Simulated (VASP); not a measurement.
Zn2SnO3, 6 atoms in the cell. It takes space group P6/mmm (No. 191, hexagonal). Conventional cell: a = 5.536 Å, b = 5.536 Å, c = 2.809 Å, α = 90.00°, β = 90.00°, γ = 120.00°. Within 2.9 Å of Zn (site symmetry -6m2) lie 6 O at 2.13 Å and 2 Zn at 2.81 Å. Sn (site symmetry 6/mmm) has 2 Sn at 2.81 Å and 12 O at 3.10 Å and 6 Zn at 3.20 Å within 3.7 Å. O (site symmetry mmm) has 4 Zn at 2.13 Å and 6 O at 2.77 to 2.81 Å within 2.9 Å. The cell was generated, and may not be a known phase.

* Program: VASP 6.6.1
* Task: single point
* Functional: PBE
* Potentials or basis: VASP PAW PBE potentials, release 64 (Zn, Sn_d, O)
* Cutoff: 600 eV
* k mesh: 3 × 3 × 4
* Occupations: gaussian, width 0.15 eV
* Spin: no spin polarisation
* Dipole correction: no
* Further INCAR settings: ALGO = Normal; EDIFF = 1e-06; NBANDS = 37

Potentials or basis: VASP PAW PBE potentials, release 64 (Zn, Sn_d, O).

The run is started by

```sh
$ cat potpaw_PBE.64/Zn/POTCAR potpaw_PBE.64/Sn_d/POTCAR potpaw_PBE.64/O/POTCAR > POTCAR
$ mpirun -np 1 vasp_std > vasp.out
```

Hardware: 1 thread of Intel(R) Xeon(R) Processor (Emerald Rapids), on a shared host.

Question: How long does it take, and how much memory?

Answer: It took 43 s on 1 thread of Intel(R) Xeon(R) Processor (Emerald Rapids) (shared host), peak memory 0.23 GiB. Counts: scf iterations 14, k points 9.
